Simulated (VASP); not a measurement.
Input of a VASP 6.6.1 run:

File INCAR:

```
PREC     = Accurate       # precision mode
ENCUT    = 600            # plane-wave cutoff, eV
EDIFF    = 1E-6           # SCF threshold, eV
ISMEAR   = 0              # smearing method
SIGMA    = 0.15           # smearing width, eV
LREAL    = False          # projectors in reciprocal space
LASPH    = True           # aspherical terms in the spheres
NELM     = 120            # most SCF steps
ALGO     = Normal         # electronic algorithm
ISIF     = 2              # what is computed and relaxed
LWAVE    = False          # write WAVECAR
LCHARG   = False          # write CHGCAR
GGA      = PE             # functional
NBANDS   = 30             # bands
GGA_COMPAT= False
```

File KPOINTS:

```
Automatic mesh
0
Gamma
  3 3 3
```

File POSCAR:

```
Na3AlO3
1.0
    2.6524936146      1.5314179024      4.3198545336
   -2.6524936146      1.5314179024      4.3198545336
    0.0000000000     -3.0628358049      4.3198545336
Na Al O
3 1 3
Direct
    0.2797009386      0.2797009386      0.2797009386
    0.7202990614      0.7202990614      0.7202990614
    0.0000000000      0.0000000000      0.0000000000
    0.5000000000      0.5000000000      0.5000000000
    0.0000000000      0.0000000000      0.5000000000
    0.5000000000      0.0000000000      0.0000000000
    0.0000000000      0.5000000000      0.0000000000
```

Potentials or basis: VASP PAW PBE potentials, release 64 (Na_pv, Al, O).

Launch:

```bash
$ cat potpaw_PBE.64/Na_pv/POTCAR potpaw_PBE.64/Al/POTCAR potpaw_PBE.64/O/POTCAR > POTCAR
$ mpirun -np 1 vasp_std > vasp.out
```

Task: Estimate the band gap on the k mesh.

Result: Zero (bands 21 and 22 overlap by 0.08 eV).

Task: Predict the pressure.

Result: -0.1 GPa.

Forces on the atoms (eV/Å):
```
Na   0.000  0.000  0.044
Na   0.000  0.000 -0.044
Na   0.000  0.000  0.000
Al   0.000  0.000  0.000
O    0.000  0.000  0.000
O    0.000  0.000  0.000
O    0.000  0.000  0.000
```

Caveat: the k points lie up to 0.48 Å⁻¹ apart; semilocal functionals underestimate gaps, and a narrow one can read as zero.

Run time: the PBE single point behind this (7 atoms in its input) took 34 s (wall time) on one MPI rank of Intel Xeon 8481C. The host was shared with other jobs, which can slow a run.
